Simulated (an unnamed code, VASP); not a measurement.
**In3P in VASP and in the unnamed code**

Contents of INCAR:

```
  ALGO = Normal
  EDIFF = 1E-6
  EDIFFG = -0.04
  ENCUT = 600
  GGA = PE
  IBRION = 2
  ISIF = 3
  ISMEAR = 0
  LASPH = T
  LCHARG = F
  LREAL = F
  LWAVE = F
  NELM = 80
  NSW = 90
  PREC = Accurate
  SIGMA = 0.1
```

The input KPOINTS:

```
k-points
0
Gamma
  3 3 6
```

POSCAR

```
In3P
1.0
    6.1023302332      0.0000000000      0.0000000000
   -3.0511651166      5.2847730042      0.0000000000
    0.0000000000      0.0000000000      3.0903848301
In P
3 1
Direct
    0.5000000000      0.0000000000      0.0000000000
    0.0000000000      0.5000000000      0.0000000000
    0.5000000000      0.5000000000      0.0000000000
    0.0000000000      0.0000000000      0.5000000000
```

Input for the unnamed code:

```yaml
crystal:
  lattice:
    - [6.1023302332, 0.0, 0.0]
    - [-3.0511651166, 5.2847730042, 0.0]
    - [0.0, 0.0, 3.0903848301]
  atoms:
    - { symbol: In, position: [0.5, 0.0, 0.0] }
    - { symbol: In, position: [0.0, 0.5, 0.0] }
    - { symbol: In, position: [0.5, 0.5, 0.0] }
    - { symbol: P, position: [0.0, 0.0, 0.5] }
basis:
  ecutwfc: 420
kpoints:
  mp_grid: { grid: [3, 3, 6] }
hamiltonian:
  xc: pbe
scf:
  occupations: { method: gaussian, width: 0.1 }
  lower_state_search: "off"
output:
  forces: true
  stress: true
  eigenvalues: true
relax:
  adjacent_minimum: "off"
  f_tol: 0.04
  max_steps: 70
  cell: { stress_tol: 0.4 }
```

Alike in both runs: task relaxation of cell and atoms; functional PBE; k mesh 3 × 3 × 6; occupations gaussian, width 0.1 eV; no spin polarisation.

|  | VASP | unnamed code |
| --- | --- | --- |
| version | VASP 6.6.1 | unnamed code |
| potentials or method | VASP PAW PBE potentials, release 64 (In_d, P) | scalar-relativistic, plane waves, PAW |
| plane-wave cutoff (eV) | 600 | 420 |
| valence electrons in the cell | 44 | 44 |

```csv
,VASP,unnamed code,unnamed code less VASP
"gap on the k mesh at the Fermi level, each at its own relaxed structure (eV)",none,none,-
relaxed volume (Å³/atom),24.88,25.05,+0.175
relaxed length of the cell vector where the two differ most in proportion (Å),6.329,6.348,+0.0195
```

A gap of «none» marks a metal or a gap that the smearing closes.

The k mesh is coarse, so the values compare programs but aren't converged.

How long it took:

- unnamed code: 12 s of wall time on 1 thread of an Intel Xeon Platinum 8488C (Sapphire Rapids), started by `dft run input.yaml --threads 1 --pin off --max-ram 2560MiB --backend cpu --events-out ev --progress --plain --runs-dir out`.

Each time is that of a single run on a shared host, so it is rough. The unnamed code's time covers its whole relaxation, of 7 steps. The unnamed code was a development build. These times show the scale of the cost.
